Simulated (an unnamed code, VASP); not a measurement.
**One calculation of Na, two programs**

```
Na
1.0
    -2.02662    2.02662    2.02662
     2.02662   -2.02662    2.02662
     2.02662    2.02662   -2.02662
Na
1
Direct
  0.00000 0.00000 0.00000
```

Alike in both runs: functional LDA; k mesh 20 × 20 × 20; occupations gaussian, width 0.1 eV; no spin polarisation.

The unnamed code relaxed the structure, and its values are those at the end. VASP's run is a single point on that final structure, the one shown.

```csv
,VASP,unnamed code
version,VASP 6.6.1,unnamed code
potentials or method,"VASP PAW LDA potentials, release 64 (Na_pv), cutoff 520 eV","scalar-relativistic, plane waves, PAW"
valence electrons in the cell,7,9
```

|  | VASP | unnamed code | unnamed code less VASP |
| --- | --- | --- | --- |
| gap on the k mesh at the Fermi level (eV) | none | none | - |
| pressure (GPa) | 0.0 | 0.0 | +0.03 |

LDA's correlation is that of Perdew and Zunger in VASP and of Perdew and Wang (1992) in the unnamed code. A gap of «none» marks a metal or a gap that the smearing closes. VASP's potentials hold 7 valence electrons a cell and the unnamed code's 9, so a difference there can come from the potentials and not from the codes.

How long it took:

|  | unnamed code | VASP |
| --- | --- | --- |
| wall time | 7.2 s | not given |
| run on | 4 threads | 1 core |
| processor | Arm Neoverse V2 | Intel Xeon 6975P-C (Granite Rapids) |
| launch command | `dft run input.yaml --threads 4 --pin off --max-ram 10240MiB --backend cpu --events-out ev --progress --plain --runs-dir out` | `mpirun -np 1 vasp_std > vasp.out` |

Each run was timed once on a host shared with other jobs, which can slow it. The unnamed code's time covers its whole relaxation, of 6 steps. The unnamed code was a development build.
